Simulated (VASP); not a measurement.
Write the native input for VASP 6.6.1 that does the following.

- Task: single point
- Functional: PBEsol
- Potentials or basis: VASP PAW PBE potentials, release 64 (In_d, As)
- Cutoff: 400 eV
- k mesh: 12 × 12 × 12
- Occupations: gaussian, width 0.1 eV
- Spin: no spin polarisation
- Dipole correction: no
- k mesh for the DOS: 18 × 18 × 18
- Occupations for the DOS: tetrahedron
- Further INCAR settings: ALGO = Normal; EDIFF = 1e-06

The system is InAs.

```
In As
1.0
     0.00000    3.04375    3.04375
     3.04375    0.00000    3.04375
     3.04375    3.04375    0.00000
In As
1 1
Cartesian
  0.0000 0.0000 0.0000
  1.5219 1.5219 1.5219
```

The input as run:

POSCAR

```
InAs
1.0
    0.0000000000      3.0437484611      3.0437484611
    3.0437484611      0.0000000000      3.0437484611
    3.0437484611      3.0437484611      0.0000000000
In As
1 1
Direct
    0.0000000000      0.0000000000      0.0000000000
    0.2500000000      0.2500000000      0.2500000000
```

INCAR.step1

```
SYSTEM = InAs
PREC = Accurate
ENCUT = 400
EDIFF = 1E-6
ISMEAR = 0
SIGMA = 0.1
LREAL = .FALSE.
LASPH = .TRUE.
NELM = 120
ALGO = Normal
ISIF = 2
LWAVE = .FALSE.
LCHARG = .TRUE.
GGA = PS
NBANDS = 16
GGA_COMPAT = .FALSE.
NEDOS = 2001
LORBIT = 11
```

KPOINTS.step1

```
regular mesh
0
G
  12 12 12
  0 0 0
```

INCAR.step2

```
SYSTEM = InAs
PREC = Accurate
ENCUT = 400
EDIFF = 1E-6
ISMEAR = -5
SIGMA = 0.1
LREAL = .FALSE.
LASPH = .TRUE.
NELM = 120
ALGO = Normal
ISIF = 2
LWAVE = .FALSE.
LCHARG = .FALSE.
GGA = PS
LORBIT = 11
NEDOS = 1001
ICHARG = 11
GGA_COMPAT = .FALSE.
```

KPOINTS.step2

```
regular mesh
0
G
  18 18 18
  0 0 0
```

Potentials or basis: VASP PAW PBE potentials, release 64 (In_d, As).

Command:

```bash
$ cat potpaw_PBE.64/In_d/POTCAR potpaw_PBE.64/As/POTCAR > POTCAR
$ cp INCAR.step1 INCAR
$ cp KPOINTS.step1 KPOINTS
$ mpirun -np 1 vasp_std > vasp.out
$ cp INCAR.step2 INCAR
$ cp KPOINTS.step2 KPOINTS
$ mpirun -np 1 vasp_std > vasp.out
```

Results of the run:

* Valence electrons inside the program's atomic spheres: In 11.45; As 2.79

It took 110 s on 1 thread of Intel(R) Xeon(R) Processor (Emerald Rapids), on a shared host, peak memory 0.23 GiB.
